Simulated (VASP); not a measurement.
**CoBr4: single point with PBE**

Crystal: CoBr4.

```
CELL_PARAMETERS angstrom
6.10919 0.00000 0.00000
0.00000 6.10919 0.00000
0.00000 0.00000 6.10919
ATOMIC_POSITIONS crystal
Co 0.00000 0.00000 0.00000
Br 0.21554 0.78446 0.78446
Br 0.78446 0.21554 0.78446
Br 0.78446 0.78446 0.21554
Br 0.21554 0.21554 0.21554
```

The cell was generated, and may not be a known phase.

```
Program                : VASP 6.6.1
Task                   : single point
Functional             : PBE
Potentials or basis    : VASP PAW PBE potentials, release 64 (Co, Br)
Cutoff                 : 520 eV
k mesh                 : 6 × 6 × 6
Occupations            : gaussian, width 0.01 eV
Spin                   : collinear spin, ferromagnetic start
Starting moments       : [2.94, 0.34, 0.34, 0.34, 0.34] μB
Dipole correction      : no
Further INCAR settings : ALGO = Normal; EDIFF = 1e-07; NBANDS = 30
```

The pressure is 0.0 GPa and the band gap on the k mesh is 0.28 eV. The net moment is 5.00 μB per cell and the site moments are Co +2.69; Br +0.40 μB. The valence electrons inside the program's atomic spheres are Co 7.94; Br 4.81.

Levels at points of the mesh, in eV from the valence-band top:
Spin up:
| k point | band 18 | band 19 | band 20 | band 21 | band 22 | band 23 | band 24 | band 25 |
| --- | --- | --- | --- | --- | --- | --- | --- | --- |
| (0.00, 0.00, 0.00) | -0.85 | 0.00 | 0.00 | 0.00 | 4.99 | 7.08 | 7.08 | 7.08 |
| (0.50, 0.00, 0.00) | -0.71 | -0.44 | -0.08 | -0.08 | 6.53 | 6.65 | 8.07 | 8.14 |
| (0.50, 0.50, 0.00) | -0.51 | -0.28 | -0.28 | -0.20 | 7.17 | 7.39 | 8.08 | 8.08 |
| (0.50, 0.50, 0.50) | -0.45 | -0.25 | -0.25 | -0.25 | 6.19 | 7.38 | 7.38 | 7.38 |
Spin down:
| k point | band 13 | band 14 | band 15 | band 16 | band 17 | band 18 | band 19 | band 20 |
| --- | --- | --- | --- | --- | --- | --- | --- | --- |
| (0.00, 0.00, 0.00) | -1.08 | -0.39 | -0.39 | -0.39 | 0.28 | 0.28 | 1.30 | 1.30 |
| (0.50, 0.00, 0.00) | -1.22 | -0.62 | -0.23 | -0.23 | 0.38 | 0.47 | 1.01 | 1.24 |
| (0.50, 0.50, 0.00) | -1.44 | -0.39 | -0.39 | -0.05 | 0.47 | 0.72 | 1.13 | 1.13 |
| (0.50, 0.50, 0.50) | -1.62 | -0.11 | -0.11 | -0.11 | 0.76 | 0.76 | 1.17 | 1.17 |

Run time: 5.8 min on 1 thread of AMD EPYC 7R13 Processor (Zen 3), on a shared host, peak memory 0.48 GiB.

A k mesh can miss the band edges.
